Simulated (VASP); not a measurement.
Input of a VASP 6.6.1 run:

File INCAR:

```
SYSTEM = TiTeAs3
ALGO = Normal ; EDIFF = 1E-6
ENCUT = 520 ; GGA = PE
ISIF = 2 ; ISMEAR = 0
LASPH = .True. ; LCHARG = .False.
LREAL = .False. ; LWAVE = .False.
NBANDS = 24 ; NELM = 80
PREC = Accurate ; SIGMA = 0.1
```

The input KPOINTS:

```
k-points
0
Gamma
  12 12 6
  0 0 0
```

The input POSCAR:

```
TiTeAs3
1.0
    4.6066549090      0.0000000000      0.0000000000
   -2.3033274545      3.9894801776      0.0000000000
    0.0000000000      0.0000000000      6.0523742733
Ti Te As
1 1 3
Direct
    0.3333333333      0.6666666667      0.5000000000
    0.6666666667      0.3333333333      0.0000000000
    0.0000000000      0.0000000000      0.7128993982
    0.0000000000      0.0000000000      0.2871006018
    0.6666666667      0.3333333333      0.5000000000
```

Potentials or basis: VASP PAW PBE potentials, release 64 (Ti_sv, Te, As).

Command:

```sh
$ cat potpaw_PBE.64/Ti_sv/POTCAR potpaw_PBE.64/Te/POTCAR potpaw_PBE.64/As/POTCAR > POTCAR
$ mpirun -np 1 vasp_std > vasp.out
```

(1) What does it give for the band gap on the k mesh?

(2) Estimate the pressure.

## Answers

(1) zero (an odd number of electrons rules out a gap without spin polarisation).

(2) 0.1 GPa.

Caveat: spin-orbit coupling is left out, which moves the levels of the heavy elements; an odd number of electrons without spin polarisation forces a metal; a magnetic or distorted state may lie lower.

Run time: the PBE single point behind this (5 atoms in its input) took 1.7 min of wall time on one MPI rank of Intel Xeon 6975P-C (Granite Rapids). The host was shared with other jobs.
